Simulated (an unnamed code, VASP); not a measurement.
One calculation of Fe, two programs

Contents of INCAR:

```
PREC     = Accurate       # precision mode
ENCUT    = 600            # plane-wave cutoff, eV
EDIFF    = 1E-6           # SCF threshold, eV
ISMEAR   = -1             # smearing method
SIGMA    = 0.05           # smearing width, eV
LREAL    = F              # projectors in reciprocal space
LASPH    = T              # aspherical terms in the spheres
NELM     = 200            # most SCF steps
ALGO     = Normal         # electronic algorithm
ISIF     = 2              # what is computed and relaxed
LWAVE    = F              # write WAVECAR
LCHARG   = F              # write CHGCAR
ISPIN    = 2              # spin polarisation
MAGMOM   = 2.14 -2.14     # initial moments
LORBIT   = 11             # projections on sites
LMAXMIX  = 4              # l up to which the mixer works
GGA      = PE             # functional
NBANDS   = 19             # bands
GGA_COMPAT= F
```

File KPOINTS:

```
Automatic mesh
0
Gamma
  13 13 13
```

File POSCAR:

```
Fe
1.0
    0.0000000000      2.4038676108      2.4038676108
    2.4038676108      0.0000000000      2.4038676108
    2.4038676108      2.4038676108      0.0000000000
Fe
2
Direct
    0.0000000000      0.0000000000      0.0000000000
    0.5000000000      0.5000000000      0.5000000000
```

Input for the unnamed code:

```yaml
crystal:
  lattice:
    - [0.0, 2.4038676108, 2.4038676108]
    - [2.4038676108, 0.0, 2.4038676108]
    - [2.4038676108, 2.4038676108, 0.0]
  atoms:
    - { symbol: Fe, position: [0.0, 0.0, 0.0], spin: 2.14 }
    - { symbol: Fe, position: [0.5, 0.5, 0.5], spin: -2.14 }
hamiltonian:
  xc: pbe
  pseudopotentials:
    kind: paw
    paw:
      Fe: "pseudopotentials/Fe.paw"
basis:
  ecutwfc: 420
  fft_grid_basis: typed
kpoints:
  mp_grid: { grid: [13, 13, 13], shift: [0, 0, 0] }
magnetization:
  spin_polarized: true
scf:
  occupations: { method: fermi_dirac, width: 0.05 }
  lower_state_search: "off"
output:
  stress: true
```

Alike in both runs: task single point; functional PBE; k mesh 13 × 13 × 13; occupations fermi-dirac, width 0.05 eV; collinear spin.

|  | VASP | unnamed code |
| --- | --- | --- |
| version | VASP 6.6.1 | unnamed code |
| potentials or method | VASP PAW PBE potentials, release 64 (Fe) | plane waves (420 eV) with PAW, scalar-relativistic |
| plane-wave cutoff (eV) | 600 | 420 |
| valence electrons in the cell | 16 | 32 |

```csv
,VASP,unnamed code,unnamed code less VASP
pressure (GPa),-3.9,-3.3,+0.60
net moment per atom (μB),0.00,0.00,0.000
size of the moment on the site where the two differ most (μB),2.35,2.27,-0.073
```

Site moments also hang on the region over which each program counts them. VASP's potentials hold 16 valence electrons a cell and the unnamed code's 32, so a difference there can come from the potentials and not from the codes.

Cost of the runs:

|  | unnamed code | VASP |
| --- | --- | --- |
| wall time | 5.4 s | not given |
| run on | 1 thread | 1 core |
| processor | Intel Xeon Platinum 8259CL (Skylake/Cascade Lake) | Intel Xeon 6975P-C |
| launch command | `dft run input.yaml --threads 1 --pin off --max-ram 3584MiB --backend cpu --events-out ev --progress --plain --runs-dir out` | `mpirun -np 1 vasp_std > vasp.out` |

Each time is that of a single run on a host shared with other jobs, which can slow it. A run may also have computed things that aren't shown. The unnamed code was a development build. These times show the scale of the cost.
